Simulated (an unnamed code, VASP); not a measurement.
**One calculation of InGaN2, two programs**

POSCAR

```
InGaN2
1.0
    3.4440208163      0.0000000000      0.0000000000
   -1.7220104031      2.9826095133      0.0000000000
    0.0000000000      0.0000000000      5.6246689173
In Ga N
1 1 2
Direct
    0.0000000000      0.0000000000      0.9984020000
    0.6666666667      0.3333333333      0.4953560000
    0.6666666667      0.3333333333      0.1456170000
    0.0000000000      0.0000000000      0.6022240000
```

INCAR.step1

```
SYSTEM = InGaN2
  PREC = Accurate
  ENCUT = 660
  ISMEAR = 1
  SIGMA = 0.0506
  LREAL = .FALSE.
  LASPH = .TRUE.
  NELM = 120
  NBANDS = 26
  GGA = PE
  ALGO = Normal
  EDIFF = 1E-5
  LWAVE = .TRUE.
  LCHARG = .FALSE.
  GGA_COMPAT = .FALSE.
```

File INCAR.step2:

```
SYSTEM = InGaN2
  PREC = Accurate
  ENCUT = 660
  EDIFF = 1E-6
  ISMEAR = 1
  SIGMA = 0.0506
  LREAL = .FALSE.
  LASPH = .TRUE.
  NELM = 120
  ALGO = Normal
  ISIF = 2
  LWAVE = .FALSE.
  LCHARG = .TRUE.
  METAGGA = R2SCAN
  LMIXTAU = .TRUE.
  LELF = .TRUE.
  LVHAR = .TRUE.
  NBANDS = 26
  ISTART = 1
  GGA_COMPAT = .FALSE.
```

KPOINTS

```
regular mesh
0
G
  6 6 3
  0 0 0
```

Input for the unnamed code:

```yaml
crystal:
  lattice:
    - [3.444020816256557, 0.0, 0.0]
    - [-1.7220104030624817, 2.9826095133345407, 0.0]
    - [0.0, 0.0, 5.624668917320345]
  atoms:
    - { symbol: In, position: [0.0, 0.0, 0.998402] }
    - { symbol: Ga, position: [0.6666666666666666, 0.3333333333333333, 0.495356] }
    - { symbol: "N", position: [0.6666666666666666, 0.3333333333333333, 0.145617] }
    - { symbol: "N", position: [0.0, 0.0, 0.602224] }
basis:
  ecutwfc: 600.0
kpoints:
  mp_grid:
    grid: [6, 6, 3]
hamiltonian:
  xc: r2scan
scf:
  n_extra_bands: 6
  convergence:
    dr2_threshold: 1.0e-06
  mixing:
    algorithm: anderson
    preconditioner: kerker_dos
  occupations:
    method: cold
    width: 0.15
output:
  stress: true
```

Alike in both runs: task single point; functional r2SCAN; k mesh 6 × 6 × 3; no spin polarisation.

|  | VASP | unnamed code |
| --- | --- | --- |
| version | VASP 6.6.1 | unnamed code |
| potentials or method | VASP PAW PBE potentials, release 64 (In_d, Ga_d, N), cutoff 660 eV | plane waves, PAW |
| occupations | methfessel-paxton of order 1, width 0.0506 eV | cold, width 0.15 eV |
| valence electrons in the cell | 36 | 36 |

|  | VASP | unnamed code | unnamed code less VASP |
| --- | --- | --- | --- |
| pressure (GPa) | -9.5 | -9.9 | -0.47 |
| traceless stress, the component that is largest in VASP (GPa) | -0.10 | -0.11 | -0.018 |

VASP's potentials were made for PBE, not for r2SCAN. The unnamed code's warnings: stress scf threshold loose.
